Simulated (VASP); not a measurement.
# MgI2 (P-3m1) in VASP: a series of runs

MgI2 is run at these levels: r2SCAN; tasks: single point.

Everything below comes from runs of VASP 6.6.1. Logs are shortened: lines on timing, memory, paths and dates and some standing lists are left out, and cuts for length are marked.

## (1) The cell of the first run

Symmetry: P-3m1, No. 164, trigonal system. Conventional cell: a = 4.167 Å, b = 4.167 Å, c = 6.926 Å, α = 90.00°, β = 90.00°, γ = 120.00°. I (site symmetry 3m) has 3 Mg at 2.96 Å within 3.9 Å. Mg (site symmetry -3m) has 6 I at 2.96 Å within 3.9 Å.

## (2) Single point, r2SCAN

POSCAR reads:

```
MgI2
1.0
    4.1674180176      0.0000000000      0.0000000000
   -2.0837090088      3.6090898714      0.0000000000
    0.0000000000      0.0000000000      6.9255642418
I Mg
2 1
Direct
    0.6666666667      0.3333333333      0.7500000000
    0.3333333333      0.6666666667      0.2500000000
    0.0000000000      0.0000000000      0.0000000000
```

INCAR.step1 reads:

```
SYSTEM = MgI2
PREC = Accurate
ENCUT = 520
ISMEAR = -1
SIGMA = 0.05
LREAL = .FALSE.
LASPH = .TRUE.
NELM = 60
NBANDS = 15
GGA = PE
ALGO = Normal
EDIFF = 1E-4
LWAVE = .TRUE.
LCHARG = .FALSE.
```

INCAR.step2 reads:

```
SYSTEM = MgI2
PREC = Accurate
ENCUT = 520
EDIFF = 1E-6
ISMEAR = -1
SIGMA = 0.05
LREAL = .FALSE.
LASPH = .TRUE.
NELM = 60
ALGO = Normal
ISIF = 2
LWAVE = .FALSE.
LCHARG = .TRUE.
METAGGA = R2SCAN
LMIXTAU = .TRUE.
LELF = .TRUE.
LVHAR = .TRUE.
NBANDS = 15
ISTART = 1
```

KPOINTS reads:

```
Automatic mesh
0
G
  8 8 4
  0 0 0
```

Potentials or basis: VASP PAW PBE potentials, release 64 (I, Mg).

Started as:

```bash
cat potpaw_PBE.64/I/POTCAR potpaw_PBE.64/Mg/POTCAR > POTCAR
cp INCAR.step1 INCAR
mpirun -np 1 vasp_std > vasp.out
cp INCAR.step2 INCAR
mpirun -np 1 vasp_std > vasp.out
```

OUTCAR:

```text
SYSTEM = MgI2
   PREC = Accurate
   ENCUT = 520
   EDIFF = 1E-6
   ISMEAR = -1
   LREAL = .FALSE.
   LASPH = .TRUE.
   NELM = 60
   ISIF = 2
   METAGGA = R2SCAN
   ISTART = 1

 ion  position               nearest neighbor table
   1  0.667  0.333  0.750-   3 2.96   3 2.96   3 2.96
   2  0.333  0.667  0.250-   3 2.96   3 2.96   3 2.96
   3  0.000  0.000  0.000-   1 2.96   2 2.96   2 2.96   1 2.96   1 2.96   2 2.96

  LATTYP: Found a hexagonal cell.
 ALAT       =     4.1674180176
 C/A-ratio  =     1.6618357488

  Lattice vectors:

 A1 = (   4.1674180176,   0.0000000000,   0.0000000000)
 A2 = (  -2.0837090088,   3.6090898714,   0.0000000000)
 A3 = (   0.0000000000,   0.0000000000,   6.9255642418)

Analysis of symmetry for initial positions (statically):
=====================================================================
 Subroutine PRICEL returns:
 Original cell was already a primitive cell.

 Routine SETGRP: Setting up the symmetry group for a
 hexagonal supercell.

 Subroutine GETGRP returns: Found 12 space group operations
 (whereof 12 operations were pure point group operations)
 out of a pool of 24 trial point group operations.

The static configuration has the point symmetry D_3d.

Analysis of symmetry for dynamics (positions and initial velocities):
=====================================================================
 Subroutine PRICEL returns:
 Original cell was already a primitive cell.

 Routine SETGRP: Setting up the symmetry group for a
 hexagonal supercell.

 Subroutine GETGRP returns: Found 12 space group operations
 (whereof 12 operations were pure point group operations)
 out of a pool of 24 trial point group operations.

The dynamic configuration has the point symmetry D_3d.

 Subroutine INISYM returns: Found 12 space group operations
 (whereof 12 operations are pure point group operations),
 and found     1 'primitive' translations

----------------------------------------------------------------------------------------

                                     Primitive cell

  volume of cell :     104.1645

  direct lattice vectors                    reciprocal lattice vectors
     4.167418018  0.000000000  0.000000000     0.239956730  0.138539083  0.000000000
    -2.083709009  3.609089871  0.000000000     0.000000000  0.277078165  0.000000000
     0.000000000  0.000000000  6.925564242     0.000000000  0.000000000  0.144392567

  length of vectors
     4.167418018  4.167418018  6.925564242     0.277078165  0.277078165  0.144392567

  position of ions in fractional coordinates (direct lattice)
     0.666666667  0.333333333  0.750000000
     0.333333333  0.666666667  0.250000000
     0.000000000  0.000000000  0.000000000

  ion indices of the primitive-cell ions
   primitive index   ion index
                 1           1
                 2           2
                 3           3

----------------------------------------------------------------------------------------

 KPOINTS: Automatic mesh

Automatic generation of k-mesh.
 Grid dimensions read from file:
 generate k-points for:    8    8    4

 Generating k-lattice:

  Cartesian coordinates                     Fractional coordinates (reciprocal lattice)
     0.029994591  0.017317385  0.000000000     0.125000000  0.000000000  0.000000000
     0.000000000  0.034634771  0.000000000     0.000000000  0.125000000  0.000000000
     0.000000000  0.000000000  0.036098142     0.000000000  0.000000000  0.250000000

  Length of vectors
     0.034634771  0.034634771  0.036098142

  Shift w.r.t. Gamma in fractional coordinates (k-lattice)
     0.000000000  0.000000000  0.000000000

 Subroutine IBZKPT returns following result:
 ===========================================

 Found     35 irreducible k-points:

 Following reciprocal coordinates:
            Coordinates               Weight
  0.000000  0.000000  0.000000      1.000000
  0.125000  0.000000  0.000000      6.000000
  0.250000  0.000000  0.000000      6.000000
  0.375000 -0.000000  0.000000      6.000000
  0.500000  0.000000  0.000000      3.000000
  0.125000  0.125000  0.000000      6.000000
[... 16 lines left out ...]
 -0.125000  0.500000  0.250000     12.000000
  0.250000  0.250000  0.250000     12.000000
 [... further k-points ...]
   k-points           NKPTS =     35   k-points in BZ     NKDIM =     35   number of bands    NBANDS=     15
   number of dos      NEDOS =    301   number of ions     NIONS =      3
   total plane-waves  NPLWV =  55296
   dimension x,y,z NGX =    32 NGY =   32 NGZ =   54
   dimension x,y,z NGXF=    64 NGYF=   64 NGZF=  108
   ions per type =               2   1
   NGX,Y,Z   is equivalent  to a cutoff of  12.77, 12.77, 12.96 a.u.
   NGXF,Y,Z  is equivalent  to a cutoff of  25.53, 25.53, 25.93 a.u.
 SYSTEM =  MgI2
   PREC   = accura    normal or accurate (medium, high low for compatibility)
   ISTART =      1    job   : 0-new  1-cont  2-samecut
   ICHARG =      0    charge: 1-file 2-atom 10-const
   ISPIN  =      1    spin polarized calculation?
   LNONCOLLINEAR =      F non collinear calculations
   LSORBIT =      F    spin-orbit coupling
   LASPH  =      T    aspherical Exc in radial PAW
   ENCUT  =  520.0 eV  38.22 Ry    6.18 a.u.   7.75  7.75 12.88*2*pi/ulx,y,z
   NELM   =     60;   NELMIN=  2; NELMDL=  0     # of ELM steps
   EDIFF  = 0.1E-05   stopping-criterion for ELM
   LREAL  =      F    real-space projection
   EDIFFG = 0.1E-04   stopping-criterion for IOM
   NSW    =      0    number of steps for IOM
   IBRION =     -1    ionic relax: 0-MD 1-quasi-New 2-CG
   NFREE  =      0    steps in history (QN), initial steepest desc. (CG)
   ISIF   =      2    stress and relaxation
   ISYM   =      2    0-nonsym 1-usesym 2-fastsym
   POTIM  = 0.5000    time-step for ionic-motion
   TEBEG  =    0.0;   TEEND  =   0.0 temperature during run
   PSTRESS=    0.0 pullay stress
   NELECT =      16.0000    total number of electrons
   NUPDOWN=      -1.0000    fix difference up-down
   EMIN   =  10.00;   EMAX   =-10.00  energy-range for DOS
   EFERMI =   0.00;   METHOD = LEGACY
   ISMEAR =    -1;   SIGMA  =   0.05  broadening in eV -4-tet -1-fermi 0-gaus
   EFERMI_NEDOS =   21; number of points for ismear=-14 and -15
   IALGO  =     38    algorithm
   IMIX   =      4    mixing-type and parameters
     AMIX     =   0.40;   BMIX     =  1.00
     AMIX_MAG =   1.60;   BMIX_MAG =  1.00
  volume/ion in A,a.u.               =      34.72       234.31
  Fermi-wavevector in a.u.,A,eV,Ry     =   0.876748  1.656814 10.458626  0.768687
  Thomas-Fermi vector in A             =   1.996601
   LORBIT       =      0    0 simple, 1 ext, 2 COOP (PROOUT), +10 PAW based schemes
   METAGGA = R2SCAN    functional components
   LHFCALC =     F    Hartree Fock is set to
   AEXX    =    0.0000 exact exchange contribution
   IVDW    =     0    specifies the selected vdW correction
   LEPSILON=     F    determine dielectric tensor
   LRPA    =     F    only Hartree local field effects (RPA)
 non-spin polarized calculation
  energy-cutoff  :      520.00
  volume of cell :      104.16
 maximum number of plane-waves:      2822
 NGX is ok and might be reduce to    32

 number of electron      16.0000000 magnetization

 Free energy of the ion-electron system (eV)
  ---------------------------------------------------
  ext. energy  EPLUGINS =         0.00000000
  ---------------------------------------------------
  free energy    TOTEN  =       -56.90207390 eV

  energy without entropy =      -56.90207390  energy(sigma->0) =      -56.90207390

 E-fermi :   2.9602     XC(G=0):  -8.5306

 val. band max:        1.8757682001   @ k =   0.0000   0.0000   0.0000
 cond. band min:       5.9423133689   @ k =   0.5000   0.0000   0.5000
 fundamental gap:      4.0665451688
 Fermi energy:         2.9602272762

 k-point     1 :       0.0000    0.0000    0.0000
  band No.  band energies     occupation
      1     -10.4367      2.00000
      2      -9.7522      2.00000
      3      -1.6424      2.00000
      4       1.5090      2.00000
      5       1.5090      2.00000
      6       1.8581      2.00000
      7       1.8758      2.00000
      8       1.8758      2.00000
      9       6.2199      0.00000
     10       7.3866      0.00000
     11       9.2614      0.00000
     12       9.2614      0.00000
     13       9.9436      0.00000
     14      10.7417      0.00000
     15      10.7418      0.00000

 k-point     2 :       0.1250    0.0000    0.0000
  band No.  band energies     occupation
      1     -10.3546      2.00000
      2      -9.7074      2.00000
      3      -1.5214      2.00000
      4       0.9163      2.00000
      5       1.3229      2.00000
      6       1.3423      2.00000
      7       1.8051      2.00000
      8       1.8440      2.00000
      9       6.7862      0.00000
     10       7.9187      0.00000
     11       8.6626      0.00000
     12       9.4768      0.00000
     13       9.9854      0.00000
     14      10.4957      0.00000
     15      10.9827      0.00000

 k-point     3 :       0.2500    0.0000    0.0000
  band No.  band energies     occupation
      1     -10.1358      2.00000
      2      -9.6032      2.00000
      3      -1.2157      2.00000
      4      -0.1790      2.00000
      5       0.4021      2.00000
      6       0.9782      2.00000
      7       1.6132      2.00000
      8       1.7016      2.00000
      9       6.9684      0.00000
     10       7.9471      0.00000
     11       8.7249      0.00000
     12       9.6058      0.00000
     13       9.6143      0.00000
     14      10.6056      0.00000
     15      11.4706      0.00000
[... 343 lines left out ...]
 k-point    23 :      -0.1250    0.5000    0.2500
  band No.  band energies     occupation
      1      -9.7034      2.00000
      2      -9.5324      2.00000
      3      -1.5269      2.00000
      4      -0.8582      2.00000
      5       0.0684      2.00000
      6       0.6133      2.00000
      7       0.8378      2.00000
      8       1.3177      2.00000
      9       6.2675      0.00000
     10       8.1144      0.00000
     11       8.8026      0.00000
     12       8.9879      0.00000
     13       9.5609      0.00000
     14      11.5511      0.00000
     15      12.2323      0.00000

 k-point    24 :       0.2500    0.2500    0.2500
  band No.  band energies     occupation
      1      -9.7099      2.00000
      2      -9.5282      2.00000
      3      -1.2517      2.00000
      4      -0.7886      2.00000
      5      -0.1226      2.00000
      6       0.3116      2.00000
      7       0.7113      2.00000
      8       1.3273      2.00000
      9       6.7113      0.00000
     10       8.2638      0.00000
     11       9.1548      0.00000
     12       9.6481      0.00000
     13      10.1559      0.00000
     14      10.2737      0.00000
     15      11.4786      0.00000

 [... further k-points ...]
[... 5 lines left out ...]
  --------------------------------------------------------------------------------------
  -------------------------------------------------------------------------------------
  Total       -0.2156072     -0.2156072     -0.7063542      0.0000000      0.0000000     -0.0000000
  in kB       -3.3163006     -3.3163006    -10.8645858      0.0000000      0.0000000     -0.0000000
  external PRESSURE =      -5.8323957 kB  Pullay stress =       0.0000000 kB

 VOLUME and BASIS-vectors are now :
 -----------------------------------------------------------------------------
  energy-cutoff  :      520.00
  volume of cell :      104.16
      direct lattice vectors                 reciprocal lattice vectors
     4.167418018  0.000000000  0.000000000     0.239956730  0.138539083  0.000000000
    -2.083709009  3.609089871  0.000000000     0.000000000  0.277078165  0.000000000
     0.000000000  0.000000000  6.925564242     0.000000000  0.000000000  0.144392567

 POSITION                                       TOTAL-FORCE (eV/Angst)
 -----------------------------------------------------------------------------------
      2.08371      1.20303      5.19417        -0.000000      0.000000      0.398584
     -0.00000      2.40606      1.73139         0.000000     -0.000000     -0.398584
      0.00000      0.00000      0.00000         0.000000      0.000000     -0.000000
 -----------------------------------------------------------------------------------
    total drift:                                0.000000     -0.000000      0.000000

  FREE ENERGIE OF THE ION-ELECTRON SYSTEM (eV)
  ---------------------------------------------------
  free  energy   TOTEN  =       -56.9020738965 eV

  energy  without entropy=      -56.9020738964  energy(sigma->0) =      -56.90207390
```

Run time: 4.3 min. Hardware: 1 thread of Intel Xeon Platinum 8259CL at 2.50GHz (Skylake/Cascade Lake), shared host; peak memory 0.26 GiB.

What came out:

* Free energy: -56.9021 eV
* Pressure: -0.6 GPa
* Largest force: 0.399 eV/Å
* Band gap on the k mesh: 4.07 eV (least direct gap 4.34 eV)

Forces in eV/Å, atoms in the order of the input:
```
I    0.000  0.000  0.399
I    0.000  0.000 -0.399
Mg   0.000  0.000  0.000
```

Stress tensor (GPa, compression positive):
```
-0.33  0.00  0.00
 0.00 -0.33  0.00
 0.00  0.00 -1.09
```

Caveat: the PAW data sets were made with another functional, which shifts forces and pressure a little; spin-orbit coupling is left out, which moves the levels of the heavy elements. A k mesh can miss the band edges.

## (3) Single point, r2SCAN

This run uses another cell than the first one, of 35.40 Å³/atom.

POSCAR reads:

```
MgI2
1.0
    4.1944799318      0.0000000000      0.0000000000
   -2.0972399659      3.6325261766      0.0000000000
    0.0000000000      0.0000000000      6.9705366983
I Mg
2 1
Direct
    0.6666666667      0.3333333333      0.7500000000
    0.3333333333      0.6666666667      0.2500000000
    0.0000000000      0.0000000000      0.0000000000
```

INCAR.step1 reads:

```
ALGO     = Normal         # electronic algorithm
EDIFF    = 1E-4           # SCF threshold, eV
ENCUT    = 520            # plane-wave cutoff, eV
GGA      = PE             # functional
ISMEAR   = -1             # smearing method
LASPH    = T              # aspherical terms in the spheres
LCHARG   = F              # write CHGCAR
LREAL    = F              # projectors in reciprocal space
LWAVE    = T              # write WAVECAR
NBANDS   = 15             # bands
NELM     = 80             # most SCF steps
PREC     = Accurate       # precision mode
SIGMA    = 0.05           # smearing width, eV
```

INCAR.step2 reads:

```
ALGO     = Normal         # electronic algorithm
EDIFF    = 1E-6           # SCF threshold, eV
ENCUT    = 520            # plane-wave cutoff, eV
ISIF     = 2              # what is computed and relaxed
ISMEAR   = -1             # smearing method
ISTART   = 1            
LASPH    = T              # aspherical terms in the spheres
LCHARG   = T              # write CHGCAR
LELF     = T              # ELF
LMIXTAU  = T            
LREAL    = F              # projectors in reciprocal space
LVHAR    = T            
LWAVE    = F              # write WAVECAR
METAGGA  = R2SCAN         # meta-GGA
NBANDS   = 15             # bands
NELM     = 80             # most SCF steps
PREC     = Accurate       # precision mode
SIGMA    = 0.05           # smearing width, eV
```

KPOINTS reads:

```
k-points
0
Gamma
  8 8 4
```

Potentials or basis: VASP PAW PBE potentials, release 64 (I, Mg).

Started as:

```bash
cat potpaw_PBE.64/I/POTCAR potpaw_PBE.64/Mg/POTCAR > POTCAR
cp INCAR.step1 INCAR
mpirun -np 1 vasp_std > vasp.out
cp INCAR.step2 INCAR
mpirun -np 1 vasp_std > vasp.out
```

It took 4.2 min on 1 thread of Intel Xeon Platinum 8259CL at 2.50GHz (Skylake/Cascade Lake), shared host; peak memory 0.26 GiB.

Results (log left out):

* Free energy: -56.8913 eV
* Pressure: -1.1 GPa
* Largest force: 0.474 eV/Å
* Band gap on the k mesh: 4.04 eV (least direct gap 4.26 eV)

Forces on the atoms (eV/Å):
```
I    0.000  0.000  0.474
I    0.000  0.000 -0.474
Mg   0.000  0.000  0.000
```

Stress tensor (GPa, compression positive):
```
-0.89  0.00  0.00
 0.00 -0.89  0.00
 0.00  0.00 -1.62
```

Levels at points of the mesh, in eV from the valence-band top:
```csv
k point,band 5,band 6,band 7,band 8,band 9,band 10,band 11,band 12
"(0.00, 0.00, 0.00)",-0.35,-0.02,0.00,0.00,4.26,5.50,7.36,7.36
"(0.50, 0.00, 0.00)",-1.83,-1.24,-0.88,-0.39,4.20,5.91,5.96,7.41
"(0.00, 0.00, 0.50)",-0.24,-0.24,-0.12,-0.12,5.28,5.57,7.16,7.16
"(0.50, 0.00, 0.50)",-1.06,-1.03,-0.79,-0.66,4.04,5.68,6.28,6.58
```

Caveat: the PAW data sets were made with another functional, which shifts forces and pressure a little; spin-orbit coupling is left out, which moves the levels of the heavy elements. r2SCAN opens gaps a little over a GGA but as a rule still falls short of measured ones.

## (4) Single point, r2SCAN

This run uses another cell than the first one, of 36.08 Å³/atom.

POSCAR reads:

```
MgI2
1.0
    4.2211970848      0.0000000000      0.0000000000
   -2.1105985424      3.6556639099      0.0000000000
    0.0000000000      0.0000000000      7.0149362183
I Mg
2 1
Direct
    0.6666666667      0.3333333333      0.7500000000
    0.3333333333      0.6666666667      0.2500000000
    0.0000000000      0.0000000000      0.0000000000
```

INCAR.step1 reads:

```
PREC = Accurate ; ENCUT = 520
ISMEAR = -1 ; SIGMA = 0.05
LREAL = False ; LASPH = True
NELM = 80 ; NBANDS = 15
GGA = PE ; ALGO = Normal
EDIFF = 1E-4 ; LWAVE = True
LCHARG = False
```

INCAR.step2 reads:

```
PREC = Accurate ; ENCUT = 520
EDIFF = 1E-6 ; ISMEAR = -1
SIGMA = 0.05 ; LREAL = False
LASPH = True ; NELM = 80
ALGO = Normal ; ISIF = 2
LWAVE = False ; LCHARG = False
METAGGA = R2SCAN ; LMIXTAU = True
NBANDS = 15 ; ISTART = 1
```

KPOINTS reads:

```
Automatic mesh
0
Gamma
  8 8 4
```

Started as:

```bash
cat potpaw_PBE.64/I/POTCAR potpaw_PBE.64/Mg/POTCAR > POTCAR
cp INCAR.step1 INCAR
mpirun -np 1 vasp_std > vasp.out
cp INCAR.step2 INCAR
mpirun -np 1 vasp_std > vasp.out
```

It took 3.4 min on 1 thread of Intel Xeon Platinum 8259CL at 2.50GHz (Skylake/Cascade Lake), shared host; peak memory 0.26 GiB.

The run converged. Its results:

- Free energy: -56.8739 eV
- Pressure: -1.6 GPa
- Largest force: 0.544 eV/Å
- Band gap on the k mesh: 4.01 eV (least direct gap 4.17 eV)

Forces in eV/Å, atoms in the order of the input:
```
I    0.000  0.000  0.544
I    0.000  0.000 -0.544
Mg   0.000  0.000  0.000
```

Stress tensor (GPa, compression positive):
```
-1.39  0.00  0.00
 0.00 -1.39  0.00
 0.00  0.00 -2.09
```

Levels at points of the mesh, in eV from the valence-band top:
```csv
k point,band 4,band 5,band 6,band 7,band 8,band 9,band 10,band 11,band 12,band 13
"(0.00, 0.00, 0.00)",-0.34,-0.34,-0.02,0.00,0.00,4.17,5.49,7.34,7.34,8.10
"(0.50, 0.00, 0.00)",-2.55,-1.77,-1.19,-0.85,-0.37,4.18,5.90,5.99,7.39,8.23
"(0.00, 0.00, 0.50)",-1.42,-0.23,-0.23,-0.11,-0.11,5.19,5.54,7.15,7.15,8.29
"(0.50, 0.00, 0.50)",-2.95,-1.03,-1.00,-0.75,-0.63,4.01,5.68,6.32,6.59,8.14
```

Caveat: the PAW data sets were made with another functional, which shifts forces and pressure a little; spin-orbit coupling is left out, which moves the levels of the heavy elements.

## (5) Summary

```csv
cell,gap on the mesh (eV),pressure (GPa),largest force (eV/Å)
"a = 4.167, b = 4.167, c = 6.926 Å, angles 90.0, 90.0, 120.0°, 3 atoms",4.07,-0.6,0.40
"a = 4.194, b = 4.194, c = 6.971 Å, angles 90.0, 90.0, 120.0°, 3 atoms",4.04,-1.1,0.47
"a = 4.221, b = 4.221, c = 7.015 Å, angles 90.0, 90.0, 120.0°, 3 atoms",4.01,-1.6,0.54
```

Alike in all rows: task single point; level r2SCAN; potentials or basis VASP PAW PBE potentials, release 64 (I, Mg); no spin polarisation; k mesh 8 × 8 × 4; cutoff (eV) 520; smearing fermi-dirac 0.05 eV.

Caveats: the PAW data sets were made with another functional, which shifts forces and pressure a little; spin-orbit coupling is left out, which moves the levels of the heavy elements.

Absolute energies hang on the potentials; compare differences alone.
